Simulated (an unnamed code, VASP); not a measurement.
**Ca3TlRh: VASP beside the unnamed code**

```
CELL_PARAMETERS angstrom
8.40451 0.00000 0.00000
-4.20226 7.27852 0.00000
0.00000 0.00000 4.85616
ATOMIC_POSITIONS crystal
Ca 0.72121 0.63697 0.25000
Ca 0.36303 0.08424 0.25000
Ca 0.91576 0.27879 0.25000
Ca 0.27879 0.36303 0.75000
Ca 0.63697 0.91576 0.75000
Ca 0.08424 0.72121 0.75000
Tl 0.66667 0.33333 0.75000
Tl 0.33333 0.66667 0.25000
Rh 0.00000 0.00000 0.50000
Rh 0.00000 0.00000 0.00000
```

Change from the starting cell: the structure that the rattled cell fell into.

Alike in both runs: task single point; functional PBE; k mesh 3 × 3 × 4; occupations gaussian, width 0.1 eV; collinear spin.

```csv
,VASP,unnamed code
version,VASP 6.6.1,unnamed code
potentials or method,"VASP PAW PBE potentials, release 64 (Ca_sv, Tl_d, Rh_pv)","scalar-relativistic, plane waves, PAW"
plane-wave cutoff (eV),500,420
valence electrons in the cell,116,120
```

```tsv
	VASP	unnamed code	unnamed code less VASP
gap on the k mesh at the Fermi level (eV)	none	none	-
pressure (GPa)	0.0	0.0	-0.04
rms of the force components (eV/Å)	0.014	0.010	-0.0033
net moment per atom (μB)	0.00	0.00	-0.001
```

Atom by atom the forces differ by 0.003 eV/Å (rms over components). A gap of «none» marks a metal or a gap that the smearing closes. The functional is the same, so the differences come from potentials, cutoffs and numerics. VASP's potentials hold 116 valence electrons a cell and the unnamed code's 120, so a difference there can come from the potentials and not from the codes. The unnamed code's warnings: seeded moment not kept.

Neither program's run includes spin-orbit coupling.

How long it took:

|  | VASP | unnamed code |
| --- | --- | --- |
| wall time | not given | 81 s |
| run on | 1 core | 1 thread |
| processor | Intel Xeon 8259CL | Intel Xeon at 2.7 GHz |
| launch command | `mpirun -np 1 vasp_std > vasp.out` | `dft run input.yaml --threads 1 --pin off --max-ram 2560MiB --backend cpu --events-out ev --progress --plain --runs-dir out` |

Each run was timed once on a shared host, so it is rough. A run may also have computed things that aren't shown. The unnamed code was a development build. These times show the scale of the cost.
